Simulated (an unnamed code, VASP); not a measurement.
**One calculation of C, two programs**

Contents of INCAR:

```
PREC = Accurate ; ENCUT = 520
EDIFF = 1E-6 ; ISMEAR = 0
SIGMA = 0.15 ; LREAL = F
LASPH = T ; NELM = 60
ALGO = Normal ; ISIF = 2
LWAVE = F ; LCHARG = F
GGA = PE ; IVDW = 12
NBANDS = 11
```

File KPOINTS:

```
Automatic mesh
0
Gamma
  21 21 12
```

POSCAR

```
C
1.0
    2.4646600538      0.0000000000      0.0000000000
   -1.2323300269      2.1344582183      0.0000000000
    0.0000000000      0.0000000000      3.5719697732
C
2
Direct
    0.3333333333      0.6666666667     -0.0263160122
    0.6666666667      0.3333333333      0.0263160122
```

Input for the unnamed code:

```yaml
crystal:
  lattice:
    - [2.4646600538, 0.0, 0.0]
    - [-1.2323300269, 2.1344582183, 0.0]
    - [0.0, 0.0, 3.5719697732]
  atoms:
    - { symbol: C, position: [0.3333333333, 0.6666666667, -0.0263160122] }
    - { symbol: C, position: [0.6666666667, 0.3333333333, 0.0263160122] }
basis:
  ecutwfc: 520.0
kpoints:
  mp_grid: { grid: [21, 21, 12] }
hamiltonian:
  xc: pbe
  pseudopotentials: { kind: paw, paw: { folder: soft_1 } }
  dispersion: d3bj
scf:
  occupations: { method: gaussian, width: 0.15 }
output:
  forces: true
  stress: true
  eigenvalues: true
  write_density: true
  write_potential: true
  elf: true
  volumetric_format: npy
```

Change from the starting cell: mode 4 frozen in at -0.094 Å and mode 5 at +0.000 Å (largest displacements).

Alike in both runs: task single point; functional PBE; dispersion D3(BJ); k mesh 21 × 21 × 12; occupations gaussian, width 0.15 eV; no spin polarisation.

|  | VASP | unnamed code |
| --- | --- | --- |
| version | VASP 6.6.1 | unnamed code |
| potentials or method | VASP PAW PBE potentials, release 64 (C) | scalar-relativistic, plane waves, PAW |
| plane-wave cutoff (eV) | 520 | 520 |
| valence electrons in the cell | 8 | 8 |

```csv
,VASP,unnamed code,unnamed code less VASP
gap on the k mesh at the Fermi level (eV),none,none,-
pressure (GPa),-1.4,-1.8,-0.44
"traceless stress, the component that is largest in VASP (GPa)",-3.68,-3.20,+0.488
rms of the force components (eV/Å),1.826,1.834,+0.0074
```

Atom by atom the forces differ by 0.007 eV/Å (rms over components). A gap of «none» marks a metal or a gap that the smearing closes.

Time and hardware:

- unnamed code: 16 s of wall time on 1 thread of an Arm Neoverse N1, started by `dft run input.yaml --threads 1 --pin off --max-ram 2048MiB --backend cpu --events-out ev --progress --plain --runs-dir out`.

Each run was timed once on a shared host, so it is rough. A run may also have computed things that aren't shown. The unnamed code was a development build.
